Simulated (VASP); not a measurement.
Input of a VASP 6.6.1 run:

Contents of INCAR:

```
SYSTEM = KCl
  PREC = Accurate
  ENCUT = 500
  EDIFF = 1E-6
  ISMEAR = 0
  SIGMA = 0.05
  LREAL = .FALSE.
  LASPH = .TRUE.
  NELM = 120
  ALGO = Normal
  ISIF = 2
  LWAVE = .FALSE.
  LCHARG = .TRUE.
  GGA = PE
  LELF = .TRUE.
  LVHAR = .TRUE.
  NBANDS = 15
  GGA_COMPAT = .FALSE.
```

File KPOINTS:

```
regular mesh
0
G
  10 10 10
  0 0 0
```

Contents of POSCAR:

```
KCl
1.0
    3.8205405711      0.0000000000      0.0000000000
    0.0000000000      3.8205405711      0.0000000000
    0.0000000000      0.0000000000      3.8205405711
K Cl
1 1
Direct
    0.0000000000      0.0000000000      0.0000000000
    0.5000000000      0.5000000000      0.5000000000
```

Potentials or basis: VASP PAW PBE potentials, release 64 (K_sv, Cl).

Launch:

```console
$ cat potpaw_PBE.64/K_sv/POTCAR potpaw_PBE.64/Cl/POTCAR > POTCAR
$ mpirun -np 1 vasp_std > vasp.out
```

**Question.** Estimate the band gap on the k mesh.

**Answer.** 4.86 eV (least direct gap 5.06 eV).

**Question.** Estimate the pressure.

**Answer.** 0.2 GPa.

A k mesh can miss the band edges. A hybrid or GW would open this gap; PBE tends to underestimate it.

The PBE single point behind this (2 atoms in its input) needed 30 s (wall time) on one MPI rank of Intel Xeon Platinum 8375C (Ice Lake). The host was shared, so the time is rough.
